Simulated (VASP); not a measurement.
# YSi11O23 (a cell with a defect) in VASP: a series of runs

YSi11O23 (a cell with a defect) is run at these levels: HSE06, PBE; tasks: single point.

All numbers are computed with VASP 6.6.1; they aren't measurements. Logs are shortened: lines on timing, memory, paths and dates and some standing lists are left out, and cuts for length are marked.

### 1 The cell of the first run

The cell holds a defect, 35 atoms: a = 7.454 Å, b = 7.454 Å, c = 10.042 Å, α = 70.32°, β = 70.32°, γ = 71.37°.

### 2 Single point, HSE06

The input, POSCAR:

```
YSi11O23
1.0
   -2.5104095100      4.3481568300      5.5092742100
    5.0208190300      0.0000000000      5.5092742100
    5.0208190300      8.6963136500      0.0000000000
Si O Y
11 23 1
Direct
    0.4040192800      0.9045665000      0.0633047800
    0.9126939000      0.4346889900      0.2671126100
    0.0050127700      0.0024407000      0.2667866400
    0.4947567300      0.5109605800      0.0062131400
    0.0840834000      0.5740723400      0.4443576000
    0.5984813800      0.0758045600      0.2082971200
    0.3950840300      0.9477617400      0.5417323100
    0.9028503300      0.4556180900      0.7632449300
   -0.0042489600      0.0155141400      0.7644425000
    0.1034839200      0.5857659000      0.9328443700
    0.6360298800     -0.1186887300      0.7578226500
    0.0614377500      0.5069094200      0.3144676900
    0.5557220300      0.9480124900      0.1241662900
    0.0734370200      0.8093904800      0.3912265500
    0.5881303800      0.3008950900      0.0985813500
    0.1820405800      0.0209581800      0.1158581800
    0.6892746800      0.5197200900      0.3409030600
    0.2726439300      0.4423299100      0.5000380900
    0.8192723800      0.9858757400      0.2252745900
    0.4236864200      0.6685658600      0.1005479000
    0.9575207500      0.1943973000      0.3248375700
    0.4434262700      0.0677570800      0.3687937300
    0.9629494400      0.5006276800      0.0874512700
    0.0650211900      0.5058476100      0.8112723700
    0.5613619000      0.9727639800      0.6102620800
    0.0604499200      0.8254066000      0.8934113000
    0.1767036300      0.0589414400      0.6241039500
    0.6770704800      0.6093674500      0.8438709600
    0.3376194400      0.4998858900      0.9312355000
    0.8326197400      0.9555886200      0.7197383100
    0.4122426700      0.7184023200      0.5845840400
    0.8936678500      0.2245621100      0.8168935100
    0.4672886600     -0.0277811400      0.8831495800
    0.8918864800      0.5445803700      0.5941454600
    0.5166004000      0.4429297400      0.5482354100
```

The input, INCAR.step1:

```
SYSTEM = YSi11O23
  PREC = Accurate
  ENCUT = 520
  EDIFF = 1E-5
  ISMEAR = -1
  SIGMA = 0.01
  LREAL = Auto
  LASPH = .TRUE.
  NELM = 120
  ALGO = Normal
  ISIF = 2
  LWAVE = .TRUE.
  LCHARG = .FALSE.
  NBANDS = 120
  GGA = PE
  NELECT = 192.0
  GGA_COMPAT = .FALSE.
```

The input, INCAR.step2:

```
SYSTEM = YSi11O23
  PREC = Accurate
  ENCUT = 520
  EDIFF = 1E-6
  ISMEAR = -1
  SIGMA = 0.01
  LREAL = Auto
  LASPH = .TRUE.
  NELM = 120
  ALGO = Normal
  ISIF = 2
  LWAVE = .FALSE.
  LCHARG = .FALSE.
  GGA = PE
  LHFCALC = .TRUE.
  HFSCREEN = 0.2079
  PRECFOCK = Fast
  NBANDS = 120
  ISTART = 1
  NELECT = 192.0
  GGA_COMPAT = .FALSE.
```

The input, KPOINTS:

```
Automatic mesh
0
Gamma
  1 1 1
  0.25 0.25 0.25
```

Potentials or basis: VASP PAW PBE potentials, release 64 (Si, O, Y_sv).

Started as:

```bash
> cat potpaw_PBE.64/Si/POTCAR potpaw_PBE.64/O/POTCAR potpaw_PBE.64/Y_sv/POTCAR > POTCAR
> cp INCAR.step1 INCAR
> mpirun -np 1 vasp_std > vasp.out
> cp INCAR.step2 INCAR
> mpirun -np 1 vasp_std > vasp.out
```

OUTCAR:

```text
SYSTEM = YSi11O23
   PREC = Accurate
   ENCUT = 520
   EDIFF = 1E-6
   ISMEAR = -1
   LREAL = Auto
   LASPH = .TRUE.
   NELM = 120
   ISIF = 2
   GGA = PE
   LHFCALC = .TRUE.
   HFSCREEN = 0.2079
   PRECFOCK = Fast
   ISTART = 1
   NELECT = 192.0

 ion  position               nearest neighbor table
   1  0.404  0.905  0.063-  16 1.60  13 1.61  20 1.64  33 1.65   4 3.00  11 3.00   3 3.01   6 3.12

   2  0.913  0.435  0.267-  17 1.59  12 1.63  23 1.64  21 1.64   3 3.07   5 3.08  10 3.13  35 3.33

   3  0.005  0.002  0.267-  21 1.62  19 1.62  14 1.63  16 1.64   1 3.01   5 3.06   2 3.07   6 3.12

   4  0.495  0.511  0.006-  15 1.60  20 1.60  29 1.63  28 1.84   1 3.00  10 3.08
   5  0.084  0.574  0.444-  18 1.59  12 1.62  14 1.64  34 1.70   8 2.97   3 3.06   2 3.08  35 3.46

   6  0.598  0.076  0.208-  19 1.61  13 1.62  22 1.63  15 1.66   1 3.12   3 3.12   7 3.13
   7  0.395  0.948  0.542-  31 1.59  22 1.64  27 1.65  25 1.69   9 3.07  11 3.08   6 3.13  35 3.56

   8  0.903  0.456  0.763-  34 1.62  24 1.62  32 1.64  28 1.81   5 2.97   9 3.13  10 3.14
   9  0.996  0.016  0.764-  27 1.61  26 1.63  30 1.65  32 1.68  10 3.06   7 3.07   8 3.13
  10  0.103  0.586  0.933-  23 1.60  26 1.64  29 1.65  24 1.66   9 3.06   4 3.08   2 3.13   8 3.14

  11  0.636  0.881  0.758-  33 1.61  30 1.61  25 1.61  28 1.88   1 3.00   7 3.08
  12  0.061  0.507  0.314-   5 1.62   2 1.63
  13  0.556  0.948  0.124-   1 1.61   6 1.62
  14  0.073  0.809  0.391-   3 1.63   5 1.64
  15  0.588  0.301  0.099-   4 1.60   6 1.66
  16  0.182  0.021  0.116-   1 1.60   3 1.64
  17  0.689  0.520  0.341-   2 1.59  35 2.04
[... 8 lines left out ...]
  26  0.060  0.825  0.893-   9 1.63  10 1.64
  27  0.177  0.059  0.624-   9 1.61   7 1.65
  28  0.677  0.609  0.844-   8 1.81   4 1.84  11 1.88
  29  0.338  0.500  0.931-   4 1.63  10 1.65
  30  0.833  0.956  0.720-  11 1.61   9 1.65
  31  0.412  0.718  0.585-   7 1.59  35 2.06
  32  0.894  0.225  0.817-   8 1.64   9 1.68
  33  0.467  0.972  0.883-  11 1.61   1 1.65
  34  0.892  0.545  0.594-   8 1.62   5 1.70
  35  0.517  0.443  0.548-  18 2.03  17 2.04  31 2.06   2 3.33   5 3.46   7 3.56

  LATTYP: Found a base centered monoclinic cell.
 ALAT       =    12.1085520629
 B/A-ratio  =     0.7181959996
 C/A-ratio  =     0.8293013073
 COS(beta)  =    -0.4146506542

  Lattice vectors:

 A1 = (   2.5104095100,  -4.3481568300,  -5.5092742100)
 A2 = (  -5.0208190300,   0.0000000000,  -5.5092742100)
 A3 = (   5.0208190300,   8.6963136500,   0.0000000000)

Analysis of symmetry for initial positions (statically):
=====================================================================
 Subroutine PRICEL returns:
 Original cell was already a primitive cell.

 Routine SETGRP: Setting up the symmetry group for a
 base centered monoclinic supercell.

 Subroutine GETGRP returns: Found  1 space group operations
 (whereof  1 operations were pure point group operations)
 out of a pool of  4 trial point group operations.

The static configuration has the point symmetry C_1 .

Analysis of symmetry for dynamics (positions and initial velocities):
=====================================================================
 Subroutine PRICEL returns:
 Original cell was already a primitive cell.

 Routine SETGRP: Setting up the symmetry group for a
 base centered monoclinic supercell.

 Subroutine GETGRP returns: Found  1 space group operations
 (whereof  1 operations were pure point group operations)
 out of a pool of  4 trial point group operations.

The dynamic configuration has the point symmetry C_1 .

 Subroutine INISYM returns: Found  1 space group operations
 (whereof  1 operations are pure point group operations),
 and found     1 'primitive' translations

----------------------------------------------------------------------------------------

                                     Primitive cell

  volume of cell :     481.0987

  direct lattice vectors                    reciprocal lattice vectors
    -2.510409510  4.348156830  5.509274210    -0.099585346  0.057495626  0.090756056
     5.020819030  0.000000000  5.509274210     0.099585346 -0.057495626  0.090756056
     5.020819030  8.696313650  0.000000000     0.049792673  0.086243439 -0.045378028

  length of vectors
     7.453906764  7.453906764 10.041638055     0.146491126  0.146491126  0.109436770

  position of ions in fractional coordinates (direct lattice)
     0.404019280  0.904566500  0.063304780
     0.912693900  0.434688990  0.267112610
     0.005012770  0.002440700  0.266786640
     0.494756730  0.510960580  0.006213140
     0.084083400  0.574072340  0.444357600
     0.598481380  0.075804560  0.208297120
[... 27 lines left out ...]
     0.891886480  0.544580370  0.594145460
     0.516600400  0.442929740  0.548235410

  ion indices of the primitive-cell ions
   primitive index   ion index
                 1           1
                 2           2
                 3           3
                 4           4
[... 51 lines left out ...]
   ENCUT  =  520.0 eV  38.22 Ry    6.18 a.u.  13.86 13.86 18.67*2*pi/ulx,y,z
   NELM   =    120;   NELMIN=  2; NELMDL=  0     # of ELM steps
   EDIFF  = 0.1E-05   stopping-criterion for ELM
   LREAL  =      T    real-space projection
   EDIFFG = 0.1E-04   stopping-criterion for IOM
   NSW    =      0    number of steps for IOM
   IBRION =     -1    ionic relax: 0-MD 1-quasi-New 2-CG
   NFREE  =      0    steps in history (QN), initial steepest desc. (CG)
   ISIF   =      2    stress and relaxation
   ISYM   =      3    0-nonsym 1-usesym 2-fastsym
   POTIM  = 0.5000    time-step for ionic-motion
   TEBEG  =    0.0;   TEEND  =   0.0 temperature during run
   PSTRESS=    0.0 pullay stress
   NELECT =     192.0000    total number of electrons
   NUPDOWN=      -1.0000    fix difference up-down
   EMIN   =  10.00;   EMAX   =-10.00  energy-range for DOS
   EFERMI =   0.00;   METHOD = LEGACY
   ISMEAR =    -1;   SIGMA  =   0.01  broadening in eV -4-tet -1-fermi 0-gaus
   EFERMI_NEDOS =   21; number of points for ismear=-14 and -15
   IALGO  =     38    algorithm
   IMIX   =      1    mixing-type and parameters
     AMIX     =   0.40;   BMIX     =  1.00
     AMIX_MAG =   1.60;   BMIX_MAG =  1.00
  volume/ion in A,a.u.               =      13.75        92.76
  Fermi-wavevector in a.u.,A,eV,Ry     =   1.205306  2.277697 19.766023  1.452762
  Thomas-Fermi vector in A             =   2.341006
   LORBIT       =      0    0 simple, 1 ext, 2 COOP (PROOUT), +10 PAW based schemes
   GGA     = PE    functional components
   LHFCALC =     T    Hartree Fock is set to
   PRECFOCK=fast      Normal, Fast or Accurate (Low or Medium for compatibility)
   ENCUT4O =  -1.0   cutoff for four orbital integrals eV
   NKREDX  =     1    reduce k-point grid by
   NKREDY  =     1    reduce k-point grid by
   NKREDZ  =     1    reduce k-point grid by
   AEXX    =    0.2500 exact exchange contribution
   HFSCREEN=    0.2079 screening length (either q_TF or 0.3 A-1)
   HFSCREENC=   0.2079 screening length for correlation (either q_TF or 0.3 A-1)
   ENCUTFOCK=  -1.0 apply spherical cutoff to Coloumb kernel
   IVDW    =     0    specifies the selected vdW correction
   LEPSILON=     F    determine dielectric tensor
   LRPA    =     F    only Hartree local field effects (RPA)
 non-spin polarized calculation
  energy-cutoff  :      520.00
  volume of cell :      481.10
 maximum number of plane-waves:     12934
 NGX is ok and might be reduce to    56
  NGX = 30; NGY = 30; NGZ = 40

 number of electron     191.9999983 magnetization

 Free energy of the ion-electron system (eV)
  ---------------------------------------------------
  ext. energy  EPLUGINS =         0.00000000
  ---------------------------------------------------
  free energy    TOTEN  =      -341.87146689 eV

  energy without entropy =     -341.87146689  energy(sigma->0) =     -341.87146689

 E-fermi :   0.4463     XC(G=0):  -7.3490

 val. band max:        0.1304621133   @ k =   0.2500   0.2500   0.2500
 cond. band min:       6.0677838317   @ k =   0.2500   0.2500   0.2500
 fundamental gap:      5.9373217184
 Fermi energy:         0.4462514867

 k-point     1 :       0.2500    0.2500    0.2500
  band No.  band energies     occupation
      1     -42.0515      2.00000
      2     -22.0508      2.00000
      3     -21.4222      2.00000
      4     -21.3325      2.00000
      5     -21.2674      2.00000
      6     -21.2399      2.00000
[... 100 lines left out ...]
    107       9.4190      0.00000
    108       9.6123      0.00000
 [bands above 108 left out]

------------------------ aborting loop because EDIFF is reached ----------------------------------------

  FORCE on cell =-STRESS in cart. coord.  units (eV):
  Direction    XX          YY          ZZ          XY          YZ          ZX
  --------------------------------------------------------------------------------------
  -------------------------------------------------------------------------------------
  Total      -23.3072775    -25.3354362    -26.7755654      1.7922835      4.9284072     -5.5925086
  in kB      -77.6189892    -84.3732583    -89.1692441      5.9687465     16.4128129    -18.6244345
  external PRESSURE =     -83.7204972 kB  Pullay stress =       0.0000000 kB

 VOLUME and BASIS-vectors are now :
 -----------------------------------------------------------------------------
  energy-cutoff  :      520.00
  volume of cell :      481.10
      direct lattice vectors                 reciprocal lattice vectors
    -2.510409510  4.348156830  5.509274210    -0.099585346  0.057495626  0.090756056
     5.020819030  0.000000000  5.509274210     0.099585346 -0.057495626  0.090756056
     5.020819030  8.696313650  0.000000000     0.049792673  0.086243439 -0.045378028

 POSITION                                       TOTAL-FORCE (eV/Angst)
 -----------------------------------------------------------------------------------
      3.84525      2.30726      7.20936         0.001363     -0.008591      0.022431
      1.23238      6.29143      7.42310         0.064172     -0.024143     -0.015300
      1.33916      2.34186      0.04106         0.003278     -0.007321      0.002048
      1.35459      2.20531      5.54077         0.034878      0.114525     -0.108328
      4.90227      4.22988      3.62596        -0.101881      0.077799      0.048908
     -0.07601      4.41371      3.71483        -0.082974      0.005840      0.007290
[... 27 lines left out ...]
      3.47834      9.04494      7.91389        -0.168486      0.390682      0.176104
      3.67958      7.01389      5.28631         0.124600     -0.329424      0.071504
 -----------------------------------------------------------------------------------
    total drift:                                0.016622      0.011695      0.018475

  FREE ENERGIE OF THE ION-ELECTRON SYSTEM (eV)
  ---------------------------------------------------
  free  energy   TOTEN  =      -341.8714668946 eV

  energy  without entropy=     -341.8714668946  energy(sigma->0) =     -341.87146689
```

Run time: 32 min. Hardware: 1 thread of AMD EPYC 7R13, shared host; peak memory 0.7 GiB.

Results:

* Free energy: -341.8715 eV
* Largest force: 0.552 eV/Å

Forces in eV/Å, atoms in the order of the input:
```
Si   0.001 -0.009  0.022
Si   0.064 -0.024 -0.015
Si   0.003 -0.007  0.002
Si   0.035  0.115 -0.108
Si  -0.102  0.078  0.049
Si  -0.083  0.006  0.007
Si   0.017  0.008 -0.013
Si  -0.051 -0.012  0.025
Si  -0.035 -0.034  0.014
Si  -0.019  0.032 -0.038
Si   0.166 -0.120  0.188
O    0.260  0.045 -0.243
O    0.296 -0.158 -0.074
O   -0.150 -0.333 -0.184
O    0.100 -0.157 -0.139
O   -0.131  0.404 -0.145
O   -0.444  0.280  0.172
O    0.332 -0.322 -0.025
O    0.296  0.053  0.150
O   -0.192 -0.401  0.258
O   -0.138 -0.361  0.073
O   -0.306  0.191  0.009
O   -0.047  0.178  0.246
O    0.298 -0.039 -0.210
O    0.030  0.195 -0.374
O   -0.245 -0.323 -0.134
O   -0.154  0.271 -0.265
O    0.022 -0.003  0.050
O    0.363  0.142  0.091
O    0.160  0.217 -0.187
O    0.229 -0.116  0.371
O   -0.161 -0.186  0.285
O   -0.371  0.327 -0.105
O   -0.168  0.391  0.176
Y    0.125 -0.329  0.072
```

Levels at points of the mesh, in eV from the Fermi level:
```tsv
k point	band 94	band 95	band 96	band 97	band 98	band 99
(0.25, 0.25, 0.25)	-0.64	-0.52	-0.32	5.62	6.78	7.48
```

Caveat: the k points lie up to 0.92 Å⁻¹ apart, too coarse for converged energies, forces and pressures; the cell carries a net charge on a neutralising background, which shifts energy and pressure; the cell is charged against a uniform background, so pressure and absolute levels hang on convention; the PAW data sets were made with another functional, which shifts forces and pressure a little.

### 3 Single point, PBE, collinear spin

The input, INCAR:

```
PREC     = Accurate       # precision mode
ENCUT    = 520            # plane-wave cutoff, eV
EDIFF    = 1E-6           # SCF threshold, eV
ISMEAR   = -1             # smearing method
SIGMA    = 0.01           # smearing width, eV
LREAL    = Auto         
LASPH    = T              # aspherical terms in the spheres
NELM     = 200            # most SCF steps
ALGO     = Normal         # electronic algorithm
ISIF     = 2              # what is computed and relaxed
LWAVE    = F              # write WAVECAR
LCHARG   = F              # write CHGCAR
ISPIN    = 2              # spin polarisation
MAGMOM   = 0.029 0.029 0.029 0.029 0.029 0.029 0.029 0.029 0.029 0.029 0.029 0.029 0.029 0.029 0.029 0.029 0.029 0.029 0.029 0.029 0.029 0.029 0.029 0.029 0.029 0.029 0.029 0.029 0.029 0.029 0.029 0.029 0.029 0.029 0.029 # initial moments
LORBIT   = 11             # projections on sites
NUPDOWN  = 1.0            # fixed moment
LMAXMIX  = 4              # l up to which the mixer works
GGA      = PE             # functional
NBANDS   = 124            # bands
GGA_COMPAT= F
```

KPOINTS is that of step 2.

The input, POSCAR:

```
YSi11O23
1.0
   -2.5104095100      4.3481568300      5.5092742100
    5.0208190300      0.0000000000      5.5092742100
    5.0208190300      8.6963136500      0.0000000000
Si O Y
11 23 1
Direct
    0.3966772056      0.8993826251      0.0531948729
    0.9196912701      0.4285362309      0.2660336570
   -0.0110493529     -0.0072089505      0.2691637415
    0.5037822741      0.4911446058      0.0008426173
    0.0796405289      0.5620561566      0.4517763099
    0.5879748780      0.0614656588      0.2061796631
    0.4013760055      0.9743906946      0.5423341855
    0.9048003827      0.4298560021      0.7767364780
    0.0056005998      0.0054705500      0.7664289700
    0.1152321915      0.5673257747      0.9282857869
    0.5985413778      0.0671824290      0.7276275299
    0.0767123400      0.4775127509      0.3224410742
    0.5526445501      0.9415210489      0.1118680701
    0.0320504736      0.8026513083      0.4025922541
    0.5604352844      0.2911723541      0.1203778443
    0.1759243781      0.0020119457      0.1257979252
    0.7032778372      0.5377320925      0.3350552644
    0.2833623494      0.4758162357      0.4931305651
    0.8109732525      0.9751360652      0.2191206746
    0.4186180972      0.6672672249      0.0819622992
    0.9392165892      0.1899802456      0.3219882683
    0.4320328630      0.0432950840      0.3658135486
    0.9746162845      0.4920079371      0.0867209459
    0.0775552205      0.4927100958      0.8055956834
    0.5438160260      1.0748917493      0.5816525065
    0.0787299856      0.8059549683      0.8836822112
    0.1717318197      0.0627482498      0.6172533939
    0.6947175765      0.5359278301      0.8672598906
    0.3452052303      0.4725375119      0.9290233592
    0.8262000790      0.9675572516      0.7256263674
    0.4564985212      0.7439666849      0.6072166954
    0.9245276308      0.1922376209      0.8381498369
    0.4387216153     -0.0066138804      0.8749052665
    0.9030631574      0.4985005887      0.6033856385
    0.5230895544      0.4869710794      0.5442264127
```

Potentials or basis: VASP PAW PBE potentials, release 64 (Si, O, Y_sv).

Started as:

```bash
> cat potpaw_PBE.64/Si/POTCAR potpaw_PBE.64/O/POTCAR potpaw_PBE.64/Y_sv/POTCAR > POTCAR
> mpirun -np 1 vasp_std > vasp.out
```

It took 5.6 min on 1 thread of Intel Xeon Platinum 8259CL at 2.50GHz (Skylake/Cascade Lake), shared host; peak memory 0.77 GiB.

The run converged. Its results:

- Free energy: -275.6532 eV
- Pressure: 1.8 GPa
- Largest force: 0.095 eV/Å
- Net moment: 1.00 μB per cell
- Site moments: Si +0.00, -0.00, +0.01, +0.18 (each value once); O +0.00, -0.00, +0.06, +0.07, +0.01, +0.05 (each value once); Y +0.12 μB
- Valence electrons inside the program's atomic spheres: Si 1.63, 1.64, 1.62, 1.61 (each value once); O 5.22, 5.24, 5.23, 5.26, 5.25, 5.15, 5.17, 5.19, 5.21, 5.16 (each value once); Y 9.99

Forces on the atoms (eV/Å):
```
Si  -0.002 -0.025  0.000
Si  -0.069 -0.011  0.010
Si   0.002 -0.006 -0.002
Si  -0.002  0.020  0.006
Si   0.024 -0.013 -0.010
Si  -0.016 -0.012  0.003
Si   0.046 -0.047  0.069
Si   0.015  0.005  0.005
Si   0.001  0.005 -0.021
Si  -0.018 -0.013  0.004
Si   0.027 -0.036  0.037
O    0.001 -0.006 -0.002
O    0.016  0.010  0.005
O   -0.017  0.000 -0.017
O   -0.002 -0.003 -0.015
O    0.012  0.014 -0.014
O    0.072 -0.009 -0.025
O   -0.015  0.053  0.023
O    0.014  0.012  0.010
O   -0.004 -0.010  0.001
O    0.003 -0.015  0.016
O   -0.010  0.012  0.000
O    0.006  0.023 -0.005
O    0.004 -0.005 -0.002
O   -0.004 -0.033 -0.019
O   -0.006 -0.004 -0.006
O   -0.013  0.010  0.011
O    0.000  0.000 -0.010
O    0.003  0.007  0.006
O   -0.007  0.021  0.016
O   -0.060  0.028 -0.053
O    0.002 -0.003  0.006
O    0.002  0.032 -0.014
O   -0.016 -0.021  0.010
Y    0.008  0.021 -0.022
```

Stress tensor (GPa, compression positive):
```
 2.45 -1.38 -0.88
-1.38  1.38 -0.29
-0.88 -0.29  1.45
```

Caveat: the k points lie up to 0.92 Å⁻¹ apart, too coarse for converged energies, forces and pressures; the total moment is fixed, so each spin has its own Fermi level and the state may be an excited one.
